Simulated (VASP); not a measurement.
**Si: single point with PBE**

Si, a wire with vacuum:

```
Si
1.0
    18.70000    0.00000    0.00000
     0.00000    9.80000    0.00000
     0.00000    0.00000    6.72181
Si
12
Direct
  0.65870 0.46663 0.33417
  0.74032 0.42875 0.87077
  0.44639 0.50089 0.33071
  0.55361 0.50089 0.83071
  0.25968 0.42875 0.37077
  0.34130 0.46663 0.83417
  0.74032 0.57125 0.12923
  0.55361 0.49911 0.16929
  0.65870 0.53337 0.66583
  0.34130 0.53337 0.16583
  0.44639 0.49911 0.66929
  0.25968 0.57125 0.62923
```

- Program: VASP 6.6.1
- Task: single point
- Functional: PBE
- Potentials or basis: VASP PAW PBE potentials, release 64 (Si)
- Cutoff: 400 eV
- k mesh: 1 × 1 × 8, shifted
- Occupations: gaussian, width 0.05 eV
- Spin: no spin polarisation

```
Largest force          : 0.009 eV/Å
Band gap on the k mesh : 0.30 eV
```

Forces on the atoms (eV/Å):
```
Si  -0.001  0.005  0.005
Si  -0.002 -0.004 -0.002
Si   0.003  0.000  0.008
Si  -0.003  0.000  0.008
Si   0.002 -0.004 -0.002
Si   0.001  0.005  0.005
Si  -0.002  0.004  0.002
Si  -0.003  0.000 -0.008
Si  -0.001 -0.005 -0.005
Si   0.001 -0.005 -0.005
Si   0.003  0.000 -0.008
Si   0.002  0.004  0.002
```

Levels at points of the mesh, in eV from the valence-band top:
```tsv
k point	band 20	band 21	band 22	band 23	band 24	band 25	band 26	band 27	band 28	band 29
(0.00, 0.00, 0.06)	-0.98	-0.77	-0.56	-0.15	0.00	0.30	0.84	0.90	1.09	1.40
```

It took 4.2 min on 1 thread of Intel(R) Xeon(R) Processor (Emerald Rapids), with other jobs on the host, peak memory 0.74 GiB.
